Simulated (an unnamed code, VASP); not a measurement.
# Two plane-wave programs on ZnS

File POSCAR:

```
ZnS
1.0
    0.0000000000      2.6945131931      2.6945131931
    2.6945131931      0.0000000000      2.6945131931
    2.6945131931      2.6945131931      0.0000000000
Zn S
1 1
Direct
   -0.0020290632      0.0757678812     -0.0283622363
    0.7520290632      0.6742321188      0.7783622363
```

INCAR.step1

```
PREC = Accurate
ENCUT = 520
ISMEAR = 0
SIGMA = 0.05
LREAL = False
LASPH = True
NELM = 80
NBANDS = 16
GGA = PE
ALGO = Normal
EDIFF = 1E-4
LWAVE = True
LCHARG = False
```

File INCAR.step2:

```
PREC = Accurate
ENCUT = 520
EDIFF = 1E-7
ISMEAR = 0
SIGMA = 0.05
LREAL = False
LASPH = True
NELM = 80
ALGO = Normal
ISIF = 2
LWAVE = False
LCHARG = False
METAGGA = R2SCAN
LMIXTAU = True
NBANDS = 16
ISTART = 1
```

Contents of KPOINTS:

```
Automatic mesh
0
Gamma
  8 8 8
```

Input for the unnamed code:

```yaml
crystal:
  lattice:
    - [0.0, 2.6945131931, 2.6945131931]
    - [2.6945131931, 0.0, 2.6945131931]
    - [2.6945131931, 2.6945131931, 0.0]
  atoms:
    - { symbol: Zn, position: [-0.0020290632, 0.0757678812, -0.0283622363] }
    - { symbol: S, position: [0.7520290632, 0.6742321188, 0.7783622363] }
basis:
  ecutwfc: 500
kpoints:
  mp_grid: { grid: [8, 8, 8] }
hamiltonian:
  xc: r2scan
scf:
  occupations: { method: gaussian, width: 0.05 }
output:
  forces: true
  stress: true
  eigenvalues: true
```

Change from the starting cell: all S atoms moved 0.5 Å in one direction.

Alike in both runs: task single point; functional r2SCAN; k mesh 8 × 8 × 8; occupations gaussian, width 0.05 eV; no spin polarisation.

|  | VASP | unnamed code |
| --- | --- | --- |
| version | VASP 6.6.1 | unnamed code |
| potentials or method | VASP PAW PBE potentials, release 64 (Zn, S) | scalar-relativistic, plane waves, PAW |
| plane-wave cutoff (eV) | 520 | 500 |
| valence electrons in the cell | 18 | 18 |

|  | VASP | unnamed code | unnamed code less VASP |
| --- | --- | --- | --- |
| gap on the k mesh at the Fermi level (eV) | 2.53 | 2.52 | -0.013 |
| least direct gap on the mesh (eV) | 2.53 | 2.52 | -0.013 |
| pressure (GPa) | 14.9 | 14.5 | -0.37 |
| traceless stress, the component that is largest in VASP (GPa) | -20.24 | -19.88 | +0.361 |
| rms of the force components (eV/Å) | 4.759 | 4.688 | -0.0718 |

VASP's potentials were made for PBE, not for r2SCAN. Atom by atom the forces differ by 0.072 eV/Å (rms over components).

Cost of the runs:

|  | unnamed code | VASP |
| --- | --- | --- |
| wall time | 16 s | not given |
| run on | 2 threads | 1 core |
| processor | Intel Xeon Platinum 8259CL (Skylake/Cascade Lake) | AMD EPYC 7R13 (Zen 3) |
| launch command | `dft run input.yaml --threads 2 --pin off --max-ram 5120MiB --backend cpu --events-out ev --progress --plain --runs-dir out` | `mpirun -np 1 vasp_std > vasp.out` |

Each time is that of a single run on a shared host, so it is rough. A time includes anything else that the run computed. The unnamed code was a development build.
